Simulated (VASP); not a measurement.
A run of VASP 6.6.1 is set up as follows.

The input INCAR:

```
PREC = Accurate
ENCUT = 600
EDIFF = 1E-6
ISMEAR = 0
SIGMA = 0.15
LREAL = False
LASPH = True
NELM = 120
ALGO = Normal
ISIF = 2
LWAVE = False
LCHARG = False
GGA = PE
NBANDS = 21
GGA_COMPAT = False
```

The input KPOINTS:

```
Automatic mesh
0
Gamma
  2 3 3
```

The input POSCAR:

```
Be3Te2S
1.0
    4.7943037009      0.0000000000      0.0000000000
    0.0000000000      3.6453043373      4.2219776069
    0.0000000000     -3.6453043373      4.2219776069
Be Te S
3 2 1
Direct
    0.0000000000      0.8544078666      0.3615327999
    0.0000000000      0.3615327999      0.8544078666
    0.0000000000     -0.0401197634     -0.0401197634
    0.5000000000      0.8489903517      0.2377366099
    0.5000000000      0.2377366099      0.8489903517
    0.0000000000      0.7154432153      0.7154432153
```

Potentials or basis: VASP PAW PBE potentials, release 64 (Be, Te, S).

The run is started by

```bash
$ cat potpaw_PBE.64/Be/POTCAR potpaw_PBE.64/Te/POTCAR potpaw_PBE.64/S/POTCAR > POTCAR
$ mpirun -np 1 vasp_std > vasp.out
```

(1) Estimate the largest force.

(2) Predict the pressure.

(3) Predict the band gap on the k mesh.

Results:

(1) 0.040 eV/Å.

(2) 0.1 GPa.

(3) zero (bands 12 and 13 overlap by 1.72 eV).

Caveat: the k points lie up to 0.66 Å⁻¹ apart, too coarse for converged energies and pressures of a metal; spin-orbit coupling is left out, which moves the levels of the heavy elements.

Cost: the PBE single point behind this (6 atoms in its input) took 49 s of wall time on one MPI rank of Intel Xeon 8481C. The host was shared with other jobs, which can slow a run.
